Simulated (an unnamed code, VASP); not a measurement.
## One calculation of FeS2, two programs

POSCAR

```
FeS2
1.0
    4.4308093927      0.0000000000      0.0000000000
    0.0000000000      5.4005595620      0.0000000000
    0.0000000000      0.0000000000      3.3792367813
Fe S
2 4
Direct
    0.5000000000      0.5000000000      0.5000000000
    0.0000000000      0.0000000000      0.0000000000
    0.2990463069      0.8778422770      0.5000000000
    0.7009536931      0.1221577230      0.5000000000
    0.2009536931      0.3778422770      0.0000000000
    0.7990463069      0.6221577230      0.0000000000
```

Contents of INCAR.step1:

```
PREC = Accurate
ENCUT = 520
EDIFF = 1E-5
ISMEAR = 0
SIGMA = 0.01
LREAL = F
LASPH = T
NELM = 120
ALGO = Normal
ISIF = 2
LWAVE = T
LCHARG = F
GGA = PE
NBANDS = 29
GGA_COMPAT = F
```

File INCAR.step2:

```
PREC = Accurate
ENCUT = 520
EDIFF = 1E-6
ISMEAR = 0
SIGMA = 0.01
LREAL = F
LASPH = T
NELM = 120
ALGO = Normal
ISIF = 2
LWAVE = F
LCHARG = F
GGA = PE
LHFCALC = T
AEXX = 0.3
HFSCREEN = 0.1
PRECFOCK = Normal
ISTART = 1
NBANDS = 29
GGA_COMPAT = F
```

The input KPOINTS:

```
Automatic mesh
0
Gamma
  4 2 4
```

Input for the unnamed code:

```yaml
crystal:
  lattice:
    - [4.4308093927, 0.0, 0.0]
    - [0.0, 5.400559562, 0.0]
    - [0.0, 0.0, 3.3792367813]
  atoms:
    - { symbol: Fe, position: [0.5, 0.5, 0.5] }
    - { symbol: Fe, position: [0.0, 0.0, 0.0] }
    - { symbol: S, position: [0.2990463069, 0.877842277, 0.5] }
    - { symbol: S, position: [0.7009536931, 0.122157723, 0.5] }
    - { symbol: S, position: [0.2009536931, 0.377842277, 0.0] }
    - { symbol: S, position: [0.7990463069, 0.622157723, 0.0] }
kpoints:
  mp_grid: { grid: [4, 2, 4] }
hamiltonian:
  xc: { exchange: pbe, correlation: pbe, exx: { coeff: 0.3, omega: 0.1 } }
scf:
  occupations: { method: fixed }
  n_extra_bands: 5
output:
  forces: true
  stress: true
  eigenvalues: true
```

Alike in both runs: task single point; functional PBE-based screened hybrid with a share of 0.3 of exact exchange and HFSCREEN = 0.1; k mesh 4 × 2 × 4; no spin polarisation.

|  | VASP | unnamed code |
| --- | --- | --- |
| version | VASP 6.6.1 | unnamed code |
| potentials or method | VASP PAW PBE potentials, release 64 (Fe, S) | plane waves |
| plane-wave cutoff (eV) | 520 | 420 |
| occupations | gaussian, width 0.01 eV | fixed |
| valence electrons in the cell | 40 | 56 |

```csv
,VASP,unnamed code,unnamed code less VASP
gap on the k mesh at the Fermi level (eV),3.23,3.21,-0.016
pressure (GPa),-0.1,0.0,+0.12
"traceless stress, the component that is largest in VASP (GPa)",-3.33,-3.05,+0.286
rms of the force components (eV/Å),0.596,0.537,-0.0590
```

VASP's potentials were made for PBE, not for PBE-based screened hybrid. Atom by atom the forces differ by 0.059 eV/Å (rms over components). VASP's potentials hold 40 valence electrons a cell and the unnamed code's 56, so a difference there can come from the potentials and not from the codes. The unnamed code's warnings: stress exchange threshold loose, stress scf threshold loose.

The k mesh is coarse, so the values compare programs but aren't converged.

Time and hardware:

|  | unnamed code | VASP |
| --- | --- | --- |
| wall time | 39 s | not given |
| run on | 4 threads | 1 core |
| processor | Arm Neoverse N1 | AMD EPYC 7R13 (Zen 3) |
| launch command | `dft run input.yaml --threads 4 --pin off --max-ram 4608MiB --backend cpu --events-out ev --progress --plain --runs-dir out` | `mpirun -np 1 vasp_std > vasp.out` |

Each run was timed once on a shared host, so it is rough. A time includes anything else that the run computed. The unnamed code was a development build.
